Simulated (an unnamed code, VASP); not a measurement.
# B3N2: VASP beside the unnamed code

```
CELL_PARAMETERS angstrom
2.47288 -0.00019 0.01656
-1.23667 2.14137 0.03627
0.08149 0.24970 12.48627
ATOMIC_POSITIONS crystal
B 0.11747 0.06430 0.99732
B 0.30120 0.62292 0.66909
B 0.64007 0.34493 0.33225
N 0.30674 0.67827 0.33230
N 0.63452 0.28959 0.66904
```

Change from the starting cell: anti-A-type sesquioxide type (P-3m1, No. 164); cell x1, atoms moved at random (sigma 0.1 Å) and cell strained at random (1.5 %), then relaxed without symmetry.

Alike in both runs: functional PBE; k mesh 12 × 12 × 2; occupations gaussian, width 0.1 eV; no spin polarisation.

The unnamed code relaxed the structure, and its values are those at the end. VASP's run is a single point on that final structure, the one shown.

|  | VASP | unnamed code |
| --- | --- | --- |
| version | VASP 6.6.1 | unnamed code |
| potentials or method | VASP PAW PBE potentials, release 64 (B, N) | scalar-relativistic, plane waves, PAW |
| plane-wave cutoff (eV) | 520 | 420 |
| valence electrons in the cell | 19 | 19 |

```csv
,VASP,unnamed code,unnamed code less VASP
gap on the k mesh at the Fermi level (eV),none,none,-
pressure (GPa),-0.1,-0.1,-0.02
```

A gap of «none» marks a metal or a gap that the smearing closes. With one functional, cell and mesh, what is left measures potentials, basis and numerics.

Cost of the runs:

|  | VASP | unnamed code |
| --- | --- | --- |
| wall time | not given | 157 s |
| run on | 1 core | 1 thread |
| processor | Intel Xeon 6975P-C (Granite Rapids) | Arm Neoverse V1 |
| launch command | `mpirun -np 1 vasp_std > vasp.out` | `dft run input.yaml --threads 1 --pin off --max-ram 2560MiB --backend cpu --events-out ev --progress --plain --runs-dir out` |

Each run was timed once on a host shared with other jobs, which can slow it. The unnamed code's time covers its whole relaxation, of 8 steps. The unnamed code was a development build.
